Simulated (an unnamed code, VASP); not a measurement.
Two plane-wave programs on CsSnI3

The input INCAR:

```
SYSTEM = CsSnI3
  ALGO = Normal
  EDIFF = 1E-7
  ENCUT = 520
  GGA = PS
  ISIF = 2
  ISMEAR = -1
  LASPH = .TRUE.
  LCHARG = .FALSE.
  LREAL = .FALSE.
  LWAVE = .FALSE.
  NBANDS = 30
  NELM = 80
  PREC = Accurate
  SIGMA = 0.05
```

The input KPOINTS:

```
k-points
0
G
  5 5 5
  0 0 0
```

File POSCAR:

```
CsSnI3
1.0
    6.1218289079      0.0000000000      0.0000000000
    0.0000000000      6.1218289079      0.0000000000
    0.0000000000      0.0000000000      6.1218289079
Cs I Sn
1 3 1
Direct
    0.0000000000      0.0000000000      0.0000000000
    0.5000000000      0.5000000000      0.0000000000
    0.5000000000      0.0000000000      0.5000000000
    0.0000000000      0.5000000000      0.5000000000
    0.5000000000      0.5000000000      0.5000000000
```

Contents of input.yaml:

```yaml
crystal:
  lattice:
    - [6.1218289079, 0.0, 0.0]
    - [0.0, 6.1218289079, 0.0]
    - [0.0, 0.0, 6.1218289079]
  atoms:
    - { symbol: Cs, position: [0.0, 0.0, 0.0] }
    - { symbol: I, position: [0.5, 0.5, 0.0] }
    - { symbol: I, position: [0.5, 0.0, 0.5] }
    - { symbol: I, position: [0.0, 0.5, 0.5] }
    - { symbol: Sn, position: [0.5, 0.5, 0.5] }
hamiltonian:
  xc: pbesol
  pseudopotentials: { kind: paw }
kpoints:
  mp_grid: { grid: [5, 5, 5] }
scf:
  occupations: { method: fermi_dirac, width: 0.05 }
output:
  forces: true
  stress: true
  eigenvalues: true
  write_density: true
  write_potential: true
  elf: true
  volumetric_format: npy
```

Alike in both runs: task single point; functional PBEsol; k mesh 5 × 5 × 5; occupations fermi-dirac, width 0.05 eV; no spin polarisation.

|  | VASP | unnamed code |
| --- | --- | --- |
| version | VASP 6.6.1 | unnamed code |
| potentials or method | VASP PAW PBE potentials, release 64 (Cs_sv, I, Sn_d) | unnamed-code PAW |
| plane-wave cutoff (eV) | 520 | 420 |
| valence electrons in the cell | 44 | 74 |

```csv
,VASP,unnamed code,unnamed code less VASP
gap on the k mesh at the Fermi level (eV),1.69,1.69,+0.004
least direct gap on the mesh (eV),1.69,1.69,+0.004
pressure (GPa),0.0,0.0,0.00
```

VASP's potentials were made for PBE, not for PBEsol. VASP's potentials hold 44 valence electrons a cell and the unnamed code's 74, so a difference there can come from the potentials and not from the codes.

Spin-orbit coupling is off throughout. Noted on the unnamed code's run: odd divisions of the mesh miss points on the zone boundary, where band edges often lie, so the gap on the mesh can be too wide.

Time and hardware:

- unnamed code: 6.1 s of wall time on 1 thread of an Intel Xeon at 2.3 GHz, started by `dft run input.yaml --threads 1 --pin off --max-ram 3584MiB --backend cpu --events-out ev --progress --plain --runs-dir out`.

Each run was timed once on a host shared with other jobs, which can slow it. A run may also have computed things that aren't shown. The unnamed code was a development build.
